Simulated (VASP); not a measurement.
Here is a VASP 6.6.1 calculation.

INCAR

```
SYSTEM = NbC2
PREC = Accurate ; ENCUT = 600
EDIFF = 1E-6 ; ISMEAR = 0
SIGMA = 0.2 ; LREAL = .False.
LASPH = .True. ; NELM = 120
ALGO = Normal ; ISIF = 2
LWAVE = .False. ; LCHARG = .False.
GGA = PE ; NBANDS = 18
GGA_COMPAT = .False.
```

The input KPOINTS:

```
regular mesh
0
Gamma
  9 9 9
  0 0 0
```

File POSCAR:

```
NbC2
1.0
   -1.5984636822      1.6009563614      2.9440596968
    1.5984636822     -1.6009563614      2.9440596968
    1.5984636822      1.6009563614     -2.9440596968
Nb C
1 2
Direct
    0.0000000000      0.0000000000      0.0000000000
    0.6158510271      0.6158510271      0.0000000000
    0.3841489729      0.3841489729      0.0000000000
```

Potentials or basis: VASP PAW PBE potentials, release 64 (Nb_sv, C).

The run is started by

```sh
$ cat potpaw_PBE.64/Nb_sv/POTCAR potpaw_PBE.64/C/POTCAR > POTCAR
$ mpirun -np 1 vasp_std > vasp.out
```

Problem. Estimate the pressure.

Solution. -0.3 GPa.

Problem. What does it give for the band gap on the k mesh?

Solution. Zero (an odd number of electrons rules out a gap without spin polarisation).

Forces in eV/Å, atoms in the order of the input:
```
Nb   0.000  0.000  0.000
C    0.000  0.000  0.105
C    0.000  0.000 -0.105
```

Caveat: an odd number of electrons without spin polarisation forces a metal; a magnetic or distorted state may lie lower.

Cost: the PBE single point behind this (3 atoms in its input) took 76 s of wall time on one MPI rank of Intel Xeon 8481C. The host was shared with other jobs, which can slow a run.
